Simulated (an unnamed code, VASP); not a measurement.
## Cd in VASP and in the unnamed code

INCAR

```
PREC     = Accurate       # precision mode
ENCUT    = 600            # plane-wave cutoff, eV
EDIFF    = 1E-7           # SCF threshold, eV
ISMEAR   = 0              # smearing method
SIGMA    = 0.1            # smearing width, eV
LREAL    = F              # projectors in reciprocal space
LASPH    = T              # aspherical terms in the spheres
NELM     = 60             # most SCF steps
ALGO     = Fast           # electronic algorithm
ISIF     = 3              # what is computed and relaxed
LWAVE    = F              # write WAVECAR
LCHARG   = F              # write CHGCAR
GGA      = PS             # functional
IBRION   = 2              # ionic algorithm
NSW      = 70             # ionic steps
EDIFFG   = -0.005         # ionic threshold
```

KPOINTS

```
regular mesh
0
Gamma
  18 18 8
```

Contents of POSCAR:

```
Cd
1.0
    3.0148503055      0.0000000000      0.0000000000
   -1.5074251528      2.6109369532      0.0000000000
    0.0000000000      0.0000000000      5.8276386599
Cd
2
Direct
    0.3333333333      0.6666666667      0.2500000000
    0.6666666667      0.3333333333      0.7500000000
```

Input for the unnamed code:

```yaml
crystal:
  lattice:
    - [3.0148503055, 0.0, 0.0]
    - [-1.5074251528, 2.6109369532, 0.0]
    - [0.0, 0.0, 5.8276386599]
  atoms:
    - { symbol: Cd, position: [0.3333333333, 0.6666666667, 0.25] }
    - { symbol: Cd, position: [0.6666666667, 0.3333333333, 0.75] }
basis:
  ecutwfc: 420
kpoints:
  mp_grid: { grid: [18, 18, 8] }
hamiltonian:
  xc: pbesol
scf:
  occupations: { method: gaussian, width: 0.1 }
output:
  forces: true
  stress: true
  eigenvalues: true
relax:
  adjacent_minimum: "off"
  f_tol: 0.005
  max_steps: 50
  cell: { stress_tol: 0.05 }
```

Alike in both runs: task relaxation of cell and atoms; functional PBEsol; k mesh 18 × 18 × 8; occupations gaussian, width 0.1 eV; no spin polarisation.

```csv
,VASP,unnamed code
version,VASP 6.6.1,unnamed code
potentials or method,"VASP PAW PBE potentials, release 64 (Cd)","scalar-relativistic, plane waves, PAW"
plane-wave cutoff (eV),600,420
valence electrons in the cell,24,40
```

```csv
,VASP,unnamed code,unnamed code less VASP
"gap on the k mesh at the Fermi level, each at its own relaxed structure (eV)",none,none,-
relaxed volume (Å³/atom),21.14,21.07,-0.070
relaxed length of the cell vector where the two differ most in proportion (Å),2.952,2.943,-0.0088
```

VASP's potentials were made for PBE, not for PBEsol. A gap of «none» marks a metal or a gap that the smearing closes. VASP's potentials hold 24 valence electrons a cell and the unnamed code's 40, so a difference there can come from the potentials and not from the codes.

Time and hardware:

|  | VASP | unnamed code |
| --- | --- | --- |
| wall time | not given | 31 s |
| run on | 1 core | 1 thread |
| processor | virtual AMD Turin | Intel Xeon 6975P-C (Granite Rapids) |
| launch command | `mpirun -np 1 vasp_std > vasp.out` | `dft run input.yaml --threads 1 --pin off --max-ram 2560MiB --backend cpu --events-out ev --progress --plain --runs-dir out` |

Each time is that of a single run on a host shared with other jobs, which can slow it. The unnamed code's time covers its whole relaxation, of 6 steps. The unnamed code was a development build. These times show the scale of the cost.
